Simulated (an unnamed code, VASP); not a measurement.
**SiC in VASP and in the unnamed code**

```xyz
4
Lattice="3.1356 0.0000 0.0000 -1.5678 2.7155 0.0000 0.0000 0.0000 5.1465" Properties=species:S:1:pos:R:3 pbc="T T T"
Si    0.0000    1.8103    0.0235
Si    1.5678    0.9052    2.5968
C     0.0000    1.8103    1.9579
C     1.5678    0.9052    4.5311
```

Alike in both runs: functional LDA; k mesh 12 × 12 × 6; occupations gaussian, width 0.05 eV; no spin polarisation.

The unnamed code relaxed the structure, and its values are those at the end. VASP's run is a single point on that final structure, the one shown.

```csv
,VASP,unnamed code
version,VASP 6.6.1,unnamed code
potentials or method,"VASP PAW LDA potentials, release 64 (Si, C), cutoff 520 eV","scalar-relativistic, plane waves, PAW"
valence electrons in the cell,16,16
```

The unnamed code gave:

```
gap on the k mesh at the Fermi level (eV) : 2.26
least direct gap on the mesh (eV)         : 3.77
pressure (GPa)                            : -15.3
rms of the force components (eV/Å)        : 0.005
```

Question: Estimate VASP's values.

Answer: gap on the k mesh at the Fermi level (eV): 2.25; least direct gap on the mesh (eV): 3.76; pressure (GPa): -14.9; rms of the force components (eV/Å): 0.005.

LDA's correlation is that of Perdew and Zunger in VASP and of Perdew and Wang (1992) in the unnamed code. The unnamed code's warnings: stress scf threshold loose.

Run times:

|  | VASP | unnamed code |
| --- | --- | --- |
| wall time | not given | 20 s |
| run on | 1 core | 1 thread |
| processor | Intel Xeon Platinum 8175M (Skylake/Cascade Lake) | Arm Neoverse N1 |
| launch command | `mpirun -np 1 vasp_std > vasp.out` | `dft run input.yaml --threads 1 --pin off --max-ram 2048MiB --backend cpu --events-out ev --progress --plain --runs-dir out` |

Each run was timed once on a shared host, so it is rough. The unnamed code's time covers its whole relaxation, of 2 steps. The unnamed code was a development build. These times show the scale of the cost.
